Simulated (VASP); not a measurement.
Set up this calculation in VASP 6.6.1, as the native input.

```yaml
Task: single point
Functional: LDA
Potentials_or_basis: VASP PAW LDA potentials, release 64 (Pt)
Cutoff: 520 eV
k_mesh: 12 × 9 × 1
Occupations: fermi-dirac, width 0.08 eV
Spin: no spin polarisation
Dipole_correction: yes
Further_INCAR_settings: ALGO = Normal; EDIFF = 1e-06; NBANDS = 33
```

The structure of Pt lies in POSCAR:

```
Pt
1.0
    2.7538682155      0.0000000000      0.0000000000
    0.0000000000      3.8945577794      0.0000000000
    0.0000000000      0.0000000000     21.5077000000
Pt
5
Direct
    0.0000000000      0.0000000000      0.3719589629
    0.5000000000      0.5000000000      0.4359794813
    0.0000000000      0.0000000000      0.5000000000
    0.5000000000      0.5000000000      0.5640205187
    0.0000000000      0.0000000000      0.6280410371
```

The input as run:

INCAR

```
SYSTEM = Pt
PREC = Accurate ; ENCUT = 520
EDIFF = 1E-6 ; ISMEAR = -1
SIGMA = 0.08 ; LREAL = .False.
LASPH = .True. ; NELM = 80
ALGO = Normal ; ISIF = 2
LWAVE = .False. ; LCHARG = .False.
LDIPOL = .True. ; IDIPOL = 3
DIPOL = 0.5 0.5 0.500 ; GGA = CA
NBANDS = 33
```

KPOINTS

```
regular mesh
0
Gamma
  12 9 1
  0 0 0
```

Potentials or basis: VASP PAW LDA potentials, release 64 (Pt).

Launch:

```bash
$ cat potpaw_LDA.64/Pt/POTCAR > POTCAR
$ mpirun -np 1 vasp_std > vasp.out
```

Results of the run:

```yaml
Largest_force: 1.148 eV/Å
Band_gap_on_the_k_mesh: zero (band 25 reaches 0.17 eV, above the bottom of band 26 at -0.51 eV)
```

Caveat: spin-orbit coupling is left out, which moves the levels of the heavy elements.

It took 10 min on 1 thread of AMD EPYC 7R13 (shared host), peak memory 0.33 GiB.
